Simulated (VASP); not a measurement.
Write the native input for VASP 6.6.1 that does the following.

```yaml
Task: single point
Functional: PBE
Potentials_or_basis: VASP PAW PBE potentials, release 64 (Hf_pv, Si)
Cutoff: 500 eV
k_mesh: 3 × 3 × 3
Occupations: gaussian, width 0.2 eV
Spin: no spin polarisation
Dipole_correction: no
Further_INCAR_settings: ALGO = Normal; EDIFF = 1e-06; NBANDS = 55
```

The structure of Hf4Si lies in POSCAR:

```
Hf4Si
1.0
    4.3752574842      2.5260560873      3.3176465974
   -4.3752574842      2.5260560873      3.3176465974
    0.0000000000     -5.0521121715      3.3176465999
Hf Si
8 2
Direct
    0.6588564279      0.3411435721      0.0000000000
    0.0000000000      0.6588564279      0.3411435721
    0.3411435721      0.0000000000      0.6588564279
    0.3411435721      0.6588564279      0.0000000000
    0.0000000000      0.3411435721      0.6588564279
    0.6588564279      0.0000000000      0.3411435721
    0.0000000000      0.0000000000      0.0000000000
    0.5000000000      0.5000000000      0.5000000000
    0.7485224783      0.7485224783      0.7485224783
    0.2514775217      0.2514775217      0.2514775217
```

The cell was generated, and may not be a known phase.

These files were run (other wordings do the same):

INCAR

```
PREC = Accurate ; ENCUT = 500
EDIFF = 1E-6 ; ISMEAR = 0
SIGMA = 0.2 ; LREAL = F
LASPH = T ; NELM = 120
ALGO = Normal ; ISIF = 2
LWAVE = F ; LCHARG = T
GGA = PE ; LELF = T
LVHAR = T ; NBANDS = 55
GGA_COMPAT = F
```

KPOINTS

```
Automatic mesh
0
Gamma
  3 3 3
```

Potentials or basis: VASP PAW PBE potentials, release 64 (Hf_pv, Si).

The run is started by

```bash
$ cat potpaw_PBE.64/Hf_pv/POTCAR potpaw_PBE.64/Si/POTCAR > POTCAR
$ mpirun -np 1 vasp_std > vasp.out
```

Results of the run:

The pressure is -0.2 GPa, the largest force is 0.043 eV/Å and the band gap on the k mesh is zero (bands 44 and 45 overlap by 0.23 eV).

Caveat: spin-orbit coupling is left out, which moves the levels of the heavy elements.

It took 120 s on 1 thread of Intel Xeon 8481C, on a shared host, peak memory 0.33 GiB.
